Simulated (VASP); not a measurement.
# NaSr7Ti8O23 (a cell with a defect) in VASP: single point with PBEsol

Aim: the single point of NaSr7Ti8O23 (a cell with a defect) with PBEsol.

All numbers are computed with VASP 6.6.1; they aren't measurements. Logs are shortened: lines on timing, memory, paths and dates and some standing lists are left out, and cuts for length are marked.

### Step 1. The cell of the first run

The cell holds a defect, 39 atoms: a = 7.783 Å, b = 7.783 Å, c = 7.783 Å, α = 90.00°, β = 90.00°, γ = 90.00°.

### Step 2. Single point, PBEsol

Contents of INCAR:

```
PREC = Accurate
ENCUT = 520
EDIFF = 1E-6
ISMEAR = -1
SIGMA = 0.05
LREAL = Auto
LASPH = True
NELM = 100
ALGO = Normal
ISIF = 2
LWAVE = False
LCHARG = False
GGA = PS
NBANDS = 180
NELECT = 310.0
ISYM = 0
```

Contents of KPOINTS:

```
Automatic mesh
0
Gamma
  1 1 1
  0.25 0.25 0.25
```

Contents of POSCAR:

```
NaSr7Ti8O23
1.0
    7.7828210000      0.0000000000      0.0000000000
    0.0000000000      7.7828210000      0.0000000000
    0.0000000000      0.0000000000      7.7828210000
Sr Na Ti O
7 1 8 23
Direct
    0.9882660000      0.9885180000      0.9968320000
    0.9888130000      0.9889200000      0.4981340000
    0.9869680000      0.5047700000      0.9988580000
    0.9819460000      0.5017870000      0.4982310000
    0.5047050000      0.9871770000      0.9987890000
    0.5014800000      0.9821600000      0.4982130000
    0.5066120000      0.5066600000      0.0001200000
    0.5108590000      0.5112400000      0.4937780000
    0.2503330000      0.2507490000      0.2694110000
    0.2496950000      0.2500550000      0.7326420000
    0.2453340000      0.7428960000      0.2418550000
    0.2461000000      0.7395360000      0.7475490000
    0.7426880000      0.2455210000      0.2419180000
    0.7394210000      0.2462580000      0.7476000000
    0.7426660000      0.7428630000      0.2501530000
    0.7426840000      0.7428480000      0.7460600000
    0.2641290000      0.2658520000      0.5013440000
    0.2518030000      0.7636910000      0.0030040000
    0.2495410000      0.7456190000      0.5038090000
    0.7625670000      0.2525980000      0.0029770000
    0.7462910000      0.2492190000      0.5037840000
    0.7513990000      0.7512220000      0.0032350000
    0.7545640000      0.7553390000      0.5026690000
    0.0088120000      0.2522360000      0.2449200000
    0.0108500000      0.2539040000      0.7620760000
    0.0020370000      0.7505650000      0.2543320000
    0.0026230000      0.7521040000      0.7527470000
    0.4937520000      0.2488470000      0.2174070000
    0.4960400000      0.2512310000      0.7847190000
    0.5004180000      0.7533860000      0.2526570000
    0.5012800000      0.7546420000      0.7540000000
    0.2516480000      0.0090620000      0.2460720000
    0.2539370000      0.0110750000      0.7609720000
    0.2490010000      0.4940680000      0.2167060000
    0.2508510000      0.4963280000      0.7854310000
    0.7507340000      0.0022630000      0.2538020000
    0.7516820000      0.0028610000      0.7532660000
    0.7527730000      0.5006410000      0.2531940000
    0.7546260000      0.5014860000      0.7534790000
```

Potentials or basis: VASP PAW PBE potentials, release 64 (Sr_sv, Na_pv, Ti_sv, O).

Command:

```bash
cat potpaw_PBE.64/Sr_sv/POTCAR potpaw_PBE.64/Na_pv/POTCAR potpaw_PBE.64/Ti_sv/POTCAR potpaw_PBE.64/O/POTCAR > POTCAR
mpirun -np 1 vasp_std > vasp.out
```

OUTCAR:

```text
PREC = Accurate
   ENCUT = 520
   EDIFF = 1E-6
   ISMEAR = -1
   LREAL = Auto
   LASPH = True
   NELM = 100
   ISIF = 2
   GGA = PS
   NELECT = 310.0
   ISYM = 0

 ion  position               nearest neighbor table
   1  0.988  0.989  0.997-  22 2.61  37 2.65  27 2.65  18 2.70  20 2.70  36 2.73  26 2.73  25 2.76
                            33 2.77  24 2.82  32 2.83  16 3.33  15 3.35  13 3.36  11 3.36  14 3.40
   2  0.989  0.989  0.498-  23 2.57  26 2.66  36 2.66  27 2.71  37 2.71  21 2.77  19 2.78  32 2.84
                            24 2.85  33 2.91  25 2.92  17 3.04  16 3.33  15 3.33   9 3.39  12 3.40
   3  0.987  0.505  0.999-  20 2.63  39 2.63  35 2.64  34 2.65  22 2.65  38 2.69  25 2.69  27 2.72
                            24 2.75  26 2.76  18 2.88  15 3.30  16 3.30  11 3.32  12 3.35  13 3.36
   4  0.982  0.502  0.498-  38 2.61  23 2.65  39 2.66  21 2.69  26 2.72  24 2.78  27 2.78  19 2.82
                            25 2.83  17 2.86  34 3.02  35 3.06  16 3.27  15 3.27  14 3.36   9 3.37
   5  0.505  0.987  0.999-  18 2.63  31 2.63  29 2.65  28 2.66  22 2.66  30 2.69  33 2.70  37 2.71
                            32 2.76  36 2.76  20 2.88  15 3.30  16 3.30  13 3.32  14 3.35  11 3.36
   6  0.501  0.982  0.498-  30 2.61  23 2.65  31 2.66  19 2.69  36 2.72  32 2.77  37 2.79  33 2.82
                            21 2.82  17 2.88  28 3.01  29 3.06  16 3.27  15 3.27  12 3.36   9 3.37
   7  0.507  0.507  0.000-  35 2.60  29 2.60  34 2.62  28 2.63  22 2.69  31 2.72  39 2.72  38 2.75
                            30 2.75  20 2.81  18 2.82  15 3.25  16 3.27  13 3.32  11 3.32  14 3.35
   8  0.511  0.511  0.494-   6 3.67   4 3.67   7 3.84   7 3.94
   9  0.250  0.251  0.269-  17 1.81  24 1.89  32 1.89  28 1.94  34 1.94   4 3.37   6 3.37   2 3.39
                             7 3.51   3 3.54   5 3.54   1 3.58
  10  0.250  0.250  0.733-  17 1.81  25 1.87  33 1.87  29 1.96  35 1.96   4 3.39   6 3.39   2 3.40
                             7 3.51   3 3.52   5 3.52   1 3.54
  11  0.245  0.743  0.242-  18 1.87  26 1.90  34 1.95  30 1.99  19 2.04  32 2.07   3 3.32   7 3.32
                             5 3.36   1 3.36   6 3.38   2 3.41   4 3.42
  12  0.246  0.740  0.748-  19 1.90  27 1.90  35 1.92  31 1.99  18 2.00  33 2.12   3 3.35   7 3.36
                             6 3.36   4 3.38   2 3.40   1 3.40   5 3.40
  13  0.743  0.246  0.242-  20 1.87  36 1.90  28 1.95  38 1.99  21 2.04  24 2.07   7 3.32   5 3.32
                             3 3.36   1 3.36   4 3.38   2 3.41   6 3.42
  14  0.739  0.246  0.748-  37 1.90  21 1.90  29 1.92  39 1.99  20 2.00  25 2.12   5 3.35   7 3.35
                             4 3.36   6 3.38   1 3.40   2 3.40   3 3.40
  15  0.743  0.743  0.250-  38 1.89  30 1.89  22 1.92  23 1.97  26 2.02  36 2.02   7 3.25   4 3.27
                             6 3.27   5 3.30   3 3.30   2 3.33   1 3.35
  16  0.743  0.743  0.746-  39 1.88  31 1.88  23 1.90  22 2.00  27 2.03  37 2.03   7 3.27   4 3.27
                             6 3.27   5 3.30   3 3.30   2 3.33   1 3.33
  17  0.264  0.266  0.501-  10 1.81   9 1.81   4 2.86   6 2.88   2 3.04
  18  0.252  0.764  0.003-  11 1.87  12 2.00   5 2.63   1 2.70   7 2.82   3 2.88
  19  0.250  0.746  0.504-  12 1.90  11 2.04   6 2.69   2 2.78   4 2.82
  20  0.763  0.253  0.003-  13 1.87  14 2.00   3 2.63   1 2.70   7 2.81   5 2.88
  21  0.746  0.249  0.504-  14 1.90  13 2.04   4 2.69   2 2.77   6 2.82
[... 4 lines left out ...]
  26  0.002  0.751  0.254-  11 1.90  15 2.02   2 2.66   4 2.72   1 2.73   3 2.76
[... 186 lines left out ...]
  Fermi-wavevector in a.u.,A,eV,Ry     =   1.423612  2.690237 27.574541  2.026672
  Thomas-Fermi vector in A             =   2.544191
   LORBIT       =      0    0 simple, 1 ext, 2 COOP (PROOUT), +10 PAW based schemes
   GGA     = PS    functional components
   LHFCALC =     F    Hartree Fock is set to
   AEXX    =    0.0000 exact exchange contribution
   IVDW    =     0    specifies the selected vdW correction
   LEPSILON=     F    determine dielectric tensor
   LRPA    =     F    only Hartree local field effects (RPA)
 non-spin polarized calculation
  energy-cutoff  :      520.00
  volume of cell :      471.42
 maximum number of plane-waves:     12704
 NGX is ok and might be reduce to    60

 number of electron     309.9999976 magnetization

 Free energy of the ion-electron system (eV)
  ---------------------------------------------------
  ext. energy  EPLUGINS =         0.00000000
  ---------------------------------------------------
  free energy    TOTEN  =      -329.03203851 eV

  energy without entropy =     -329.03203851  energy(sigma->0) =     -329.03203851

 E-fermi :   4.8524     XC(G=0): -11.3001

 val. band max:        3.6134422523   @ k =   0.2500   0.2500   0.2500
 cond. band min:       6.2256569027   @ k =  -0.2500  -0.2500   0.2500
 fundamental gap:      2.6122146504
 Fermi energy:         4.8524067374

 k-point     1 :       0.2500    0.2500    0.2500
  band No.  band energies     occupation
      1     -52.4623      2.00000
      2     -52.4592      2.00000
      3     -52.3716      2.00000
      4     -52.3706      2.00000
      5     -52.3642      2.00000
      6     -52.3628      2.00000
[... 669 lines left out ...]
    166       7.4035      0.00000
    167       7.4145      0.00000
 [bands above 167 left out]

------------------------ aborting loop because EDIFF is reached ----------------------------------------

  FORCE on cell =-STRESS in cart. coord.  units (eV):
  Direction    XX          YY          ZZ          XY          YZ          ZX
  --------------------------------------------------------------------------------------
  -------------------------------------------------------------------------------------
  Total       -8.6084086     -8.6309058     -6.7038364      0.1676781      0.3493840      0.3422746
  in kB      -29.2564974    -29.3329560    -22.7836269      0.5698702      1.1874150      1.1632530
  external PRESSURE =     -27.1243601 kB  Pullay stress =       0.0000000 kB

 VOLUME and BASIS-vectors are now :
 -----------------------------------------------------------------------------
  energy-cutoff  :      520.00
  volume of cell :      471.42
      direct lattice vectors                 reciprocal lattice vectors
     7.782821000  0.000000000  0.000000000     0.128488115  0.000000000  0.000000000
     0.000000000  7.782821000  0.000000000     0.000000000  0.128488115  0.000000000
     0.000000000  0.000000000  7.782821000     0.000000000  0.000000000  0.128488115

 POSITION                                       TOTAL-FORCE (eV/Angst)
 -----------------------------------------------------------------------------------
      7.69150      7.69346      7.75817         0.028707      0.028903      0.031502
      7.69575      7.69659      3.87689         0.030657      0.031559      0.007840
      7.68140      3.92853      7.77393         0.015337      0.001566      0.003549
      7.64231      3.90532      3.87764         0.026410      0.014647      0.005629
      3.92803      7.68302      7.77340        -0.000815      0.015120      0.002982
      3.90293      7.64398      3.87750         0.013455      0.027375      0.006352
[... 31 lines left out ...]
      5.85870      3.89640      1.97056        -0.031839     -0.058240     -0.009580
      5.87312      3.90298      5.86419        -0.023083     -0.066072     -0.043197
 -----------------------------------------------------------------------------------
    total drift:                               -0.005069     -0.020481      0.008447

  FREE ENERGIE OF THE ION-ELECTRON SYSTEM (eV)
  ---------------------------------------------------
  free  energy   TOTEN  =      -329.0320385115 eV

  energy  without entropy=     -329.0320385115  energy(sigma->0) =     -329.03203851
```

OSZICAR:

```text
N       E                     dE             d eps       ncg     rms          rms(c)
DAV:   1     0.449866034345E+04    0.44987E+04   -0.15386E+05  1440   0.193E+03
DAV:   2     0.588111746064E+03   -0.39105E+04   -0.37482E+04  1440   0.583E+02
[... 11 lines left out ...]
DAV:  14    -0.329032033601E+03   -0.52317E-04   -0.16061E-03  2024   0.198E-01    0.778E-02
DAV:  15    -0.329032036846E+03   -0.32454E-05   -0.68208E-04  2320   0.990E-02    0.348E-02
DAV:  16    -0.329032043896E+03   -0.70506E-05   -0.16354E-04  2152   0.397E-02    0.260E-02
DAV:  17    -0.329032039447E+03    0.44492E-05   -0.71874E-05  2016   0.332E-02    0.131E-02
DAV:  18    -0.329032038480E+03    0.96736E-06   -0.15183E-05  1840   0.170E-02    0.525E-03
DAV:  19    -0.329032038512E+03   -0.31643E-07   -0.14767E-06  1008   0.567E-03
   1 F= -.32903204E+03 E0= -.32903204E+03  d E =-.586794E-10
```

Run time: 9 min. Hardware: 1 thread of AMD EPYC 9R45 (Zen 5), shared host; peak memory 0.6 GiB.

Results:

* Free energy: -329.0320 eV
* Largest force: 0.175 eV/Å

Forces in eV/Å, atoms in the order of the input:
```
Sr   0.029  0.029  0.032
Sr   0.031  0.032  0.008
Sr   0.015  0.002  0.004
Sr   0.026  0.015  0.006
Sr  -0.001  0.015  0.003
Sr   0.013  0.027  0.006
Sr   0.013  0.013 -0.022
Na  -0.002 -0.002  0.007
Ti   0.044  0.043 -0.062
Ti   0.082  0.076  0.078
Ti   0.092  0.017  0.082
Ti   0.096  0.085  0.051
Ti   0.021  0.093  0.080
Ti   0.080  0.094  0.049
Ti   0.086  0.082  0.090
Ti   0.100  0.103  0.100
O   -0.010 -0.006  0.010
O   -0.025 -0.004 -0.064
O   -0.029 -0.005 -0.048
O   -0.004 -0.027 -0.066
O   -0.006 -0.028 -0.045
O   -0.016 -0.015 -0.046
O   -0.029 -0.032 -0.069
O   -0.021 -0.027 -0.010
O   -0.079 -0.030 -0.017
O   -0.063 -0.023 -0.028
O   -0.063 -0.028 -0.025
O    0.006 -0.007  0.014
O   -0.056 -0.031  0.027
O   -0.059 -0.031 -0.011
O   -0.066 -0.023 -0.044
O   -0.027 -0.021 -0.011
O   -0.031 -0.079 -0.015
O   -0.009  0.005  0.016
O   -0.030 -0.055  0.026
O   -0.025 -0.061 -0.027
O   -0.027 -0.066 -0.025
O   -0.032 -0.058 -0.010
O   -0.023 -0.066 -0.043
```

Levels at points of the mesh, in eV from the Fermi level:
```csv
k point,band 152,band 153,band 154,band 155,band 156,band 157,band 158,band 159
"(0.25, 0.25, 0.25)",-1.41,-1.39,-1.30,-1.24,1.38,1.48,1.52,1.58
```

Caveat: the cell carries a net charge on a neutralising background, which shifts energy and pressure; the cell is charged against a uniform background, so pressure and absolute levels hang on convention; the PAW data sets were made with another functional, which shifts forces and pressure a little.
